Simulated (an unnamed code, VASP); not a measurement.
## Ni in VASP and in the unnamed code

File INCAR:

```
SYSTEM = Ni
PREC = Accurate
ENCUT = 520
EDIFF = 1E-6
ISMEAR = -1
SIGMA = 0.05
LREAL = .False.
LASPH = .True.
NELM = 150
ALGO = Normal
ISIF = 2
LWAVE = .False.
LCHARG = .False.
ISPIN = 2
MAGMOM = 1.5
LORBIT = 11
LMAXMIX = 4
NBANDS = 15
```

KPOINTS

```
regular mesh
0
Gamma
  20 20 20
  0 0 0
```

The input POSCAR:

```
Ni
1.0
    0.0000000000      1.7796586194      1.7796586194
    1.7796586194      0.0000000000      1.7796586194
    1.7796586194      1.7796586194      0.0000000000
Ni
1
Direct
    0.0000000000      0.0000000000      0.0000000000
```

Input for the unnamed code:

```yaml
crystal:
  lattice:
    - [0.0, 1.7796586194, 1.7796586194]
    - [1.7796586194, 0.0, 1.7796586194]
    - [1.7796586194, 1.7796586194, 0.0]
  atoms:
    - { symbol: Ni, position: [0.0, 0.0, 0.0], spin: 1.5 }
magnetization:
  spin_polarized: true
kpoints:
  mp_grid: { grid: [20, 20, 20] }
  band_path:
    path:
      - [0.0, 0.0, 0.0]
      - [0.5, 0.0, 0.5]
      - [0.625, 0.25, 0.625]
      - [0.375, 0.375, 0.75]
      - [0.0, 0.0, 0.0]
      - [0.5, 0.5, 0.5]
      - [0.5, 0.25, 0.75]
      - [0.5, 0.0, 0.5]
    npoints: 5
scf:
  occupations: { method: fermi_dirac, width: 0.05 }
hamiltonian:
  xc: lda
  pseudopotentials: { kind: all_electron, lapw: { basis_error: 0.00025 } }
output:
  forces: true
  stress: true
  eigenvalues: true
```

Change from the starting cell: volume scaled by 1.02.

Alike in both runs: task single point; functional LDA; k mesh 20 × 20 × 20; occupations fermi-dirac, width 0.05 eV; collinear spin.

|  | VASP | unnamed code |
| --- | --- | --- |
| version | VASP 6.6.1 | unnamed code |
| potentials or method | VASP PAW LDA potentials, release 64 (Ni), cutoff 520 eV | all-electron LAPW, scalar-relativistic |

The unnamed code gave:

- pressure (GPa): -22.4
- net moment per atom (μB): 0.63
- size of the moment on the site where the two differ most (μB): 0.65

Question: What did VASP give for the same quantities?

Answer: Pressure (GPa): -22.0; net moment per atom (μB): 0.61; size of the moment on the site where the two differ most (μB): 0.62.

LDA's correlation is that of Perdew and Zunger in VASP and of Perdew and Wang (1992) in the unnamed code. Site moments also hang on the region over which each program counts them. The unnamed code ran all-electron here, and VASP with PAW potentials.

Run times:

|  | VASP | unnamed code |
| --- | --- | --- |
| wall time | not given | 38 s |
| run on | 1 core | 1 thread |
| processor | Intel Xeon Platinum 8488C (Sapphire Rapids) | Intel Xeon Platinum 8488C (Sapphire Rapids) |
| launch command | `mpirun -np 1 vasp_std > vasp.out` | `dft run input.yaml --threads 1 --pin off --max-ram 3072MiB --backend cpu --events-out ev --progress --plain --runs-dir out` |

Each time is that of a single run on a host shared with other jobs, which can slow it. A time includes anything else that the run computed. The unnamed code was a development build. These times show the scale of the cost.
